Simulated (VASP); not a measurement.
Input of a VASP 6.6.1 run:

Contents of INCAR:

```
SYSTEM = Ti
PREC = Accurate
ENCUT = 600
EDIFF = 1E-6
ISMEAR = -1
SIGMA = 0.15
LREAL = .FALSE.
LASPH = .TRUE.
NELM = 100
ALGO = Fast
ISIF = 3
LWAVE = .FALSE.
LCHARG = .FALSE.
GGA = CA
IBRION = 2
NSW = 80
EDIFFG = -0.001
```

Contents of KPOINTS:

```
regular mesh
0
G
  18 18 8
  0 0 0
```

Contents of POSCAR:

```
Ti
1.0
    2.8657445758      0.0000000000      0.0000000000
   -1.4328722879      2.4818076034      0.0000000000
    0.0000000000      0.0000000000      4.5277281816
Ti
2
Direct
    0.3333333333      0.6666666667      0.2500000000
    0.6666666667      0.3333333333      0.7500000000
```

Potentials or basis: VASP PAW LDA potentials, release 64 (Ti_sv).

Run with:

```sh
$ cat potpaw_LDA.64/Ti_sv/POTCAR > POTCAR
$ mpirun -np 1 vasp_std > vasp.out
```

(1) What does it give for the relaxed volume?

(2) Predict the space group after relaxing (to 0.1 Å).

(3) Estimate the band gap on the k mesh.

(4) What does it give for the relaxed cell?

## Answers

(1) 16.14 Å³/atom.

(2) P6_3/mmc (No. 194).

(3) zero (bands 12 and 13 overlap by 1.10 eV).

(4) a = 2.863 Å, b = 2.863 Å, c = 4.545 Å, α = 90.00°, β = 90.00°, γ = 120.00°.

The LDA cell relaxation behind this (2 atoms in its input) needed 10 min (wall time) on one MPI rank of AMD EPYC 9R45 (Zen 5). The host was shared, so the time is rough.
